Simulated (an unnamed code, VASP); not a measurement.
# BaTe: VASP beside the unnamed code

Contents of INCAR:

```
ALGO     = Normal         # electronic algorithm
EDIFF    = 1E-7           # SCF threshold, eV
EDIFFG   = -0.005         # ionic threshold
ENCUT    = 600            # plane-wave cutoff, eV
GGA      = PE             # functional
IBRION   = 2              # ionic algorithm
ISIF     = 3              # what is computed and relaxed
ISMEAR   = 0              # smearing method
KPAR     = 2            
LASPH    = True           # aspherical terms in the spheres
LCHARG   = False          # write CHGCAR
LREAL    = False          # projectors in reciprocal space
LWAVE    = False          # write WAVECAR
NELM     = 60             # most SCF steps
NSW      = 100            # ionic steps
PREC     = Accurate       # precision mode
SIGMA    = 0.02           # smearing width, eV
```

Contents of KPOINTS:

```
k-points
0
Gamma
  6 6 4
```

The input POSCAR:

```
BaTe
1.0
    4.9950662288      0.0000000000      0.0000000000
   -2.4975331144      4.3258542477      0.0000000000
    0.0000000000      0.0000000000     12.2353162529
Ba Te
3 3
Direct
    0.0000000000      0.0000000000      0.0000000000
    0.3333333333      0.6666666667      0.3333333333
    0.6666666667      0.3333333333      0.6666666667
    0.6666666667      0.3333333333      0.1666666667
    0.0000000000      0.0000000000      0.5000000000
    0.3333333333      0.6666666667      0.8333333333
```

Input for the unnamed code:

```yaml
crystal:
  lattice:
    - [4.9950662288, 0.0, 0.0]
    - [-2.4975331144, 4.3258542477, 0.0]
    - [0.0, 0.0, 12.2353162529]
  atoms:
    - { symbol: Ba, position: [0.0, 0.0, 0.0] }
    - { symbol: Te, position: [0.6666666667, 0.3333333333, 0.1666666667] }
    - { symbol: Ba, position: [0.3333333333, 0.6666666667, 0.3333333333] }
    - { symbol: Te, position: [0.0, 0.0, 0.5] }
    - { symbol: Ba, position: [0.6666666667, 0.3333333333, 0.6666666667] }
    - { symbol: Te, position: [0.3333333333, 0.6666666667, 0.8333333333] }
basis:
  ecutwfc: 420
kpoints:
  mp_grid: { grid: [6, 6, 4] }
hamiltonian:
  xc: pbe
scf:
  occupations: { method: gaussian, width: 0.02 }
output:
  forces: true
  stress: true
  eigenvalues: true
  write_density: true
  write_potential: true
  elf: true
  volumetric_format: npy
relax:
  adjacent_minimum: "off"
  f_tol: 0.005
  max_steps: 80
  cell: { stress_tol: 0.05 }
```

Alike in both runs: task relaxation of cell and atoms; functional PBE; k mesh 6 × 6 × 4; occupations gaussian, width 0.02 eV; no spin polarisation.

|  | VASP | unnamed code |
| --- | --- | --- |
| version | VASP 6.6.1 | unnamed code |
| potentials or method | VASP PAW PBE potentials, release 64 (Ba_sv, Te) | scalar-relativistic, plane waves, PAW |
| plane-wave cutoff (eV) | 600 | 420 |
| valence electrons in the cell | 48 | 78 |

The unnamed code gave:

| Property | Result |
| --- | --- |
| gap on the k mesh at the Fermi level, each at its own relaxed structure (eV) | 1.65 |
| relaxed volume (Å³/atom) | 44.06 |

Question: Estimate VASP's values.

Answer: gap on the k mesh at the Fermi level, each at its own relaxed structure (eV): 1.60; relaxed volume (Å³/atom): 44.53.

VASP's potentials hold 48 valence electrons a cell and the unnamed code's 78, so a difference there can come from the potentials and not from the codes.

Spin-orbit coupling is off throughout.

Time and hardware:

|  | VASP | unnamed code |
| --- | --- | --- |
| wall time | not given | 28 s |
| run on | 2 cores (one MPI rank each) | 1 thread |
| processor | Intel Xeon Platinum 8259CL (Skylake/Cascade Lake) | Intel Xeon Platinum 8488C (Sapphire Rapids) |
| launch command | `mpirun -np 2 vasp_std > vasp.out` | `dft run input.yaml --threads 1 --pin off --max-ram 2560MiB --backend cpu --events-out ev --progress --plain --runs-dir out` |

Each run was timed once on a host shared with other jobs, which can slow it. The unnamed code's time covers its whole relaxation, of 2 steps. The unnamed code was a development build.
